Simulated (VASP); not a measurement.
Write the native input for VASP 6.6.1 that does the following.

```yaml
Task: single point
Functional: PBE
Potentials_or_basis: VASP PAW PBE potentials, release 64 (Ga_d, N)
Cutoff: 600 eV
k_mesh: 12 × 12 × 6
Occupations: gaussian, width 0.02 eV
Spin: no spin polarisation
Dipole_correction: no
Further_INCAR_settings: ALGO = Normal; EDIFF = 1e-06; NBANDS = 26
```

The structure of GaN lies in POSCAR:

```
GaN
1.0
    3.2184486248      0.0000000000      0.0000000000
   -1.6092243124      2.7872582699      0.0000000000
    0.0000000000      0.0000000000      5.2429265829
Ga N
2 2
Direct
    0.3333333333      0.6666666667     -0.0008713553
    0.6666666667      0.3333333333      0.4991286447
    0.3333333333      0.6666666667      0.3758713553
    0.6666666667      0.3333333333      0.8758713553
```

These files were run (other wordings do the same):

INCAR

```
SYSTEM = GaN
  PREC = Accurate
  ENCUT = 600
  EDIFF = 1E-6
  ISMEAR = 0
  SIGMA = 0.02
  LREAL = .False.
  LASPH = .True.
  NELM = 120
  ALGO = Normal
  ISIF = 2
  LWAVE = .False.
  LCHARG = .True.
  GGA = PE
  LELF = .True.
  LVHAR = .True.
  NBANDS = 26
  GGA_COMPAT = .False.
```

KPOINTS

```
regular mesh
0
Gamma
  12 12 6
  0 0 0
```

Potentials or basis: VASP PAW PBE potentials, release 64 (Ga_d, N).

The run is started by

```sh
$ cat potpaw_PBE.64/Ga_d/POTCAR potpaw_PBE.64/N/POTCAR > POTCAR
$ mpirun -np 1 vasp_std > vasp.out
```

Results of the run:

```
Pressure               : 0.0 GPa
Band gap on the k mesh : 1.72 eV
```

Wall time 99 s on 1 thread of Intel Xeon 8481C (shared host), peak memory 0.24 GiB.
